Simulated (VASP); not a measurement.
# Ba (Fm-3m) in VASP: single point with r2SCAN

Aim: the single point of Ba with r2SCAN.

Program: VASP 6.6.1. These are calculated values, not measurements. Logs are shortened: lines on timing, memory, paths and dates and some standing lists are left out, and cuts for length are marked.

### Step 1. The cell of the first run

The structure is cubic, space group Fm-3m (No. 225). The conventional cell has a = 6.465 Å, b = 6.465 Å, c = 6.465 Å, α = 90.00°, β = 90.00°, γ = 90.00°.

This isn't the form of Ba at room conditions, which is bcc.

### Step 2. Single point, r2SCAN

POSCAR reads:

```
Ba
1.0
    0.0000000000      3.2326650028      3.2326650028
    3.2326650028      0.0000000000      3.2326650028
    3.2326650028      3.2326650028      0.0000000000
Ba
1
Direct
    0.0000000000      0.0000000000      0.0000000000
```

INCAR.step1 reads:

```
SYSTEM = Ba
PREC = Accurate ; ENCUT = 520
ISMEAR = -1 ; SIGMA = 0.1
LREAL = .False. ; LASPH = .True.
NELM = 100 ; NBANDS = 11
GGA = PE ; ALGO = Normal
EDIFF = 1E-4 ; LWAVE = .True.
LCHARG = .False.
```

INCAR.step2 reads:

```
SYSTEM = Ba
PREC = Accurate ; ENCUT = 520
EDIFF = 1E-7 ; ISMEAR = -1
SIGMA = 0.1 ; LREAL = .False.
LASPH = .True. ; NELM = 100
ALGO = Normal ; ISIF = 2
LWAVE = .False. ; LCHARG = .False.
METAGGA = R2SCAN ; LMIXTAU = .True.
NBANDS = 11 ; ISTART = 1
```

KPOINTS reads:

```
regular mesh
0
Gamma
  16 16 16
  0 0 0
```

Potentials or basis: VASP PAW PBE potentials, release 64 (Ba_sv).

Run with:

```
$ cat potpaw_PBE.64/Ba_sv/POTCAR > POTCAR
$ cp INCAR.step1 INCAR
$ mpirun -np 1 vasp_std > vasp.out
$ cp INCAR.step2 INCAR
$ mpirun -np 1 vasp_std > vasp.out
```

OUTCAR:

```text
SYSTEM = Ba
   PREC = Accurate
   ENCUT = 520
   EDIFF = 1E-7
   ISMEAR = -1
   LREAL = .False.
   LASPH = .True.
   NELM = 100
   ISIF = 2
   METAGGA = R2SCAN
   ISTART = 1

 ion  position               nearest neighbor table
   1  0.000  0.000  0.000-

  LATTYP: Found a face centered cubic cell.
 ALAT       =     6.4653300056

  Lattice vectors:

 A1 = (   0.0000000000,   3.2326650028,   3.2326650028)
 A2 = (   3.2326650028,   0.0000000000,   3.2326650028)
 A3 = (   3.2326650028,   3.2326650028,   0.0000000000)

Analysis of symmetry for initial positions (statically):
=====================================================================
 Subroutine PRICEL returns:
 Original cell was already a primitive cell.

 Routine SETGRP: Setting up the symmetry group for a
 face centered cubic supercell.

 Subroutine GETGRP returns: Found 48 space group operations
 (whereof 48 operations were pure point group operations)
 out of a pool of 48 trial point group operations.

The static configuration has the point symmetry O_h .

Analysis of symmetry for dynamics (positions and initial velocities):
=====================================================================
 Subroutine PRICEL returns:
 Original cell was already a primitive cell.

 Routine SETGRP: Setting up the symmetry group for a
 face centered cubic supercell.

 Subroutine GETGRP returns: Found 48 space group operations
 (whereof 48 operations were pure point group operations)
 out of a pool of 48 trial point group operations.

The dynamic configuration has the point symmetry O_h .

 Subroutine INISYM returns: Found 48 space group operations
 (whereof 48 operations are pure point group operations),
 and found     1 'primitive' translations

----------------------------------------------------------------------------------------

                                     Primitive cell

  volume of cell :      67.5635

  direct lattice vectors                    reciprocal lattice vectors
     0.000000000  3.232665003  3.232665003    -0.154671146  0.154671146  0.154671146
     3.232665003  0.000000000  3.232665003     0.154671146 -0.154671146  0.154671146
     3.232665003  3.232665003  0.000000000     0.154671146  0.154671146 -0.154671146

  length of vectors
     4.571678690  4.571678690  4.571678690     0.267898283  0.267898283  0.267898283

  position of ions in fractional coordinates (direct lattice)
     0.000000000  0.000000000  0.000000000

  ion indices of the primitive-cell ions
   primitive index   ion index
                 1           1

----------------------------------------------------------------------------------------

 KPOINTS: regular mesh

Automatic generation of k-mesh.
 Grid dimensions read from file:
 generate k-points for:   16   16   16

 Generating k-lattice:

  Cartesian coordinates                     Fractional coordinates (reciprocal lattice)
    -0.009666947  0.009666947  0.009666947     0.062500000  0.000000000  0.000000000
     0.009666947 -0.009666947  0.009666947     0.000000000  0.062500000  0.000000000
     0.009666947  0.009666947 -0.009666947     0.000000000  0.000000000  0.062500000

  Length of vectors
     0.016743643  0.016743643  0.016743643

  Shift w.r.t. Gamma in fractional coordinates (k-lattice)
     0.000000000  0.000000000  0.000000000

 Subroutine IBZKPT returns following result:
 ===========================================

 Found    145 irreducible k-points:

 Following reciprocal coordinates:
            Coordinates               Weight
  0.000000  0.000000  0.000000      1.000000
  0.062500  0.000000  0.000000      8.000000
  0.125000  0.000000  0.000000      8.000000
  0.187500  0.000000  0.000000      8.000000
  0.250000  0.000000  0.000000      8.000000
  0.312500  0.000000  0.000000      8.000000
[... 16 lines left out ...]
 -0.125000  0.062500  0.000000     24.000000
 -0.062500  0.062500  0.000000     12.000000
 [... further k-points ...]
   k-points           NKPTS =    145   k-points in BZ     NKDIM =    145   number of bands    NBANDS=     11
   number of dos      NEDOS =    301   number of ions     NIONS =      1
   total plane-waves  NPLWV =  46656
   dimension x,y,z NGX =    36 NGY =   36 NGZ =   36
   dimension x,y,z NGXF=    72 NGYF=   72 NGZF=   72
   ions per type =               1
   NGX,Y,Z   is equivalent  to a cutoff of  13.09, 13.09, 13.09 a.u.
   NGXF,Y,Z  is equivalent  to a cutoff of  26.18, 26.18, 26.18 a.u.
 SYSTEM =  Ba
   PREC   = accura    normal or accurate (medium, high low for compatibility)
   ISTART =      1    job   : 0-new  1-cont  2-samecut
   ICHARG =      0    charge: 1-file 2-atom 10-const
   ISPIN  =      1    spin polarized calculation?
   LNONCOLLINEAR =      F non collinear calculations
   LSORBIT =      F    spin-orbit coupling
   LASPH  =      T    aspherical Exc in radial PAW
   ENCUT  =  520.0 eV  38.22 Ry    6.18 a.u.   8.50  8.50  8.50*2*pi/ulx,y,z
   NELM   =    100;   NELMIN=  2; NELMDL=  0     # of ELM steps
   EDIFF  = 0.1E-06   stopping-criterion for ELM
   LREAL  =      F    real-space projection
   EDIFFG = 0.1E-05   stopping-criterion for IOM
   NSW    =      0    number of steps for IOM
   IBRION =     -1    ionic relax: 0-MD 1-quasi-New 2-CG
   NFREE  =      0    steps in history (QN), initial steepest desc. (CG)
   ISIF   =      2    stress and relaxation
   ISYM   =      2    0-nonsym 1-usesym 2-fastsym
   POTIM  = 0.5000    time-step for ionic-motion
   TEBEG  =    0.0;   TEEND  =   0.0 temperature during run
   PSTRESS=    0.0 pullay stress
   NELECT =      10.0000    total number of electrons
   NUPDOWN=      -1.0000    fix difference up-down
   EMIN   =  10.00;   EMAX   =-10.00  energy-range for DOS
   EFERMI =   0.00;   METHOD = LEGACY
   ISMEAR =    -1;   SIGMA  =   0.10  broadening in eV -4-tet -1-fermi 0-gaus
   EFERMI_NEDOS =   21; number of points for ismear=-14 and -15
   IALGO  =     38    algorithm
   IMIX   =      4    mixing-type and parameters
     AMIX     =   0.40;   BMIX     =  1.00
     AMIX_MAG =   1.60;   BMIX_MAG =  1.00
  volume/ion in A,a.u.               =      67.56       455.94
  Fermi-wavevector in a.u.,A,eV,Ry     =   0.865973  1.636451 10.203124  0.749908
  Thomas-Fermi vector in A             =   1.984294
   LORBIT       =      0    0 simple, 1 ext, 2 COOP (PROOUT), +10 PAW based schemes
   METAGGA = R2SCAN    functional components
   LHFCALC =     F    Hartree Fock is set to
   AEXX    =    0.0000 exact exchange contribution
   IVDW    =     0    specifies the selected vdW correction
   LEPSILON=     F    determine dielectric tensor
   LRPA    =     F    only Hartree local field effects (RPA)
 non-spin polarized calculation
  energy-cutoff  :      520.00
  volume of cell :       67.56
 maximum number of plane-waves:      1841
 NGX is ok and might be reduce to    36

 number of electron      10.0000000 magnetization

 Free energy of the ion-electron system (eV)
  ---------------------------------------------------
  ext. energy  EPLUGINS =         0.00000000
  ---------------------------------------------------
  free energy    TOTEN  =       -26.42485021 eV

  energy without entropy =      -26.37168284  energy(sigma->0) =      -26.39826653

 E-fermi :   1.5687     XC(G=0):  -7.5999

 val. band max:        1.5617290110   @ k =  -0.3125   0.3750   0.0625
 cond. band min:       1.5880532651   @ k =  -0.4375   0.4375   0.0000
 fundamental gap:      0.0263242541
 Fermi energy:         1.5686928223

 k-point     1 :       0.0000    0.0000    0.0000
  band No.  band energies     occupation
      1     -28.5239      2.00000
      2     -13.0912      2.00000
      3     -13.0912      2.00000
      4     -13.0912      2.00000
      5      -1.3600      2.00000
      6       3.5055      0.00000
      7       3.5055      0.00000
      8       3.5055      0.00000
      9       5.0148      0.00000
     10       5.0148      0.00000
     11       7.6130      0.00000

 k-point     2 :       0.0625    0.0000    0.0000
  band No.  band energies     occupation
      1     -28.5227      2.00000
      2     -13.1066      2.00000
      3     -13.0931      2.00000
      4     -13.0931      2.00000
      5      -1.2923      2.00000
      6       3.4072      0.00000
      7       3.5384      0.00000
      8       3.5384      0.00000
      9       4.9651      0.00000
     10       4.9651      0.00000
     11       7.7914      0.00000

 k-point     3 :       0.1250    0.0000    0.0000
  band No.  band energies     occupation
      1     -28.5192      2.00000
      2     -13.1502      2.00000
      3     -13.0984      2.00000
      4     -13.0984      2.00000
      5      -1.0956      2.00000
      6       3.1640      0.00000
      7       3.6188      0.00000
      8       3.6189      0.00000
      9       4.8598      0.00000
     10       4.8598      0.00000
     11       8.2140      0.00000

 k-point     4 :       0.1875    0.0000    0.0000
  band No.  band energies     occupation
      1     -28.5140      2.00000
      2     -13.2142      2.00000
      3     -13.1064      2.00000
      4     -13.1064      2.00000
      5      -0.7893      2.00000
      6       2.8718      0.00000
      7       3.6835      0.00000
      8       3.6835      0.00000
      9       4.8142      0.00000
     10       4.8142      0.00000
     11       8.2031      0.00000
[... 239 lines left out ...]
 k-point    22 :      -0.1875    0.0625    0.0000
  band No.  band energies     occupation
      1     -28.5111      2.00000
      2     -13.2414      2.00000
      3     -13.1238      2.00000
      4     -13.1054      2.00000
      5      -0.6140      2.00000
      6       2.7419      0.00002
      7       3.6260      0.00000
      8       3.7565      0.00000
      9       4.5628      0.00000
     10       5.0864      0.00000
     11       8.2400      0.00000

 k-point    23 :      -0.1250    0.0625    0.0000
  band No.  band energies     occupation
      1     -28.5167      2.00000
      2     -13.1759      2.00000
      3     -13.1126      2.00000
      4     -13.0980      2.00000
      5      -0.9477      2.00000
      6       3.0132      0.00000
      7       3.6389      0.00000
      8       3.6951      0.00000
      9       4.6160      0.00000
     10       4.9926      0.00000
     11       8.4815      0.00000

 k-point    24 :      -0.0625    0.0625    0.0000
  band No.  band energies     occupation
      1     -28.5207      2.00000
      2     -13.1282      2.00000
      3     -13.1018      2.00000
      4     -13.0936      2.00000
      5      -1.1816      2.00000
      6       3.2619      0.00000
      7       3.5869      0.00000
      8       3.5920      0.00000
      9       4.7966      0.00000
     10       4.9929      0.00000
     11       8.0641      0.00000

 [... further k-points ...]

------------------------ aborting loop because EDIFF is reached ----------------------------------------

  FORCE on cell =-STRESS in cart. coord.  units (eV):
  Direction    XX          YY          ZZ          XY          YZ          ZX
  --------------------------------------------------------------------------------------
  -------------------------------------------------------------------------------------
  Total       -0.0016682     -0.0016682     -0.0016682      0.0000000      0.0000000     -0.0000000
  in kB       -0.0395585     -0.0395585     -0.0395585      0.0000000      0.0000000     -0.0000000
  external PRESSURE =      -0.0395585 kB  Pullay stress =       0.0000000 kB

 VOLUME and BASIS-vectors are now :
 -----------------------------------------------------------------------------
  energy-cutoff  :      520.00
  volume of cell :       67.56
      direct lattice vectors                 reciprocal lattice vectors
     0.000000000  3.232665003  3.232665003    -0.154671146  0.154671146  0.154671146
     3.232665003  0.000000000  3.232665003     0.154671146 -0.154671146  0.154671146
     3.232665003  3.232665003  0.000000000     0.154671146  0.154671146 -0.154671146

 POSITION                                       TOTAL-FORCE (eV/Angst)
 -----------------------------------------------------------------------------------
      0.00000      0.00000      0.00000         0.000000      0.000000     -0.000000
 -----------------------------------------------------------------------------------
    total drift:                               -0.000000      0.000000      0.000000

  FREE ENERGIE OF THE ION-ELECTRON SYSTEM (eV)
  ---------------------------------------------------
  free  energy   TOTEN  =       -26.4248502147 eV

  energy  without entropy=      -26.3716828449  energy(sigma->0) =      -26.39826653
```

It took 3.3 min on 1 thread of Intel Xeon 6975P-C (Granite Rapids), shared host; peak memory 0.28 GiB.

Results:

```yaml
Free_energy: -26.4249 eV
Pressure: 0.0 GPa
Band_gap_on_the_k_mesh: zero (bands 5 and 6 overlap by 0.07 eV)
```

Caveat: the PAW data sets were made with another functional, which shifts forces and pressure a little; spin-orbit coupling is left out, which moves the levels of the heavy elements.

The gap in the log of VASP goes by the Fermi energy; the results here count the filled bands.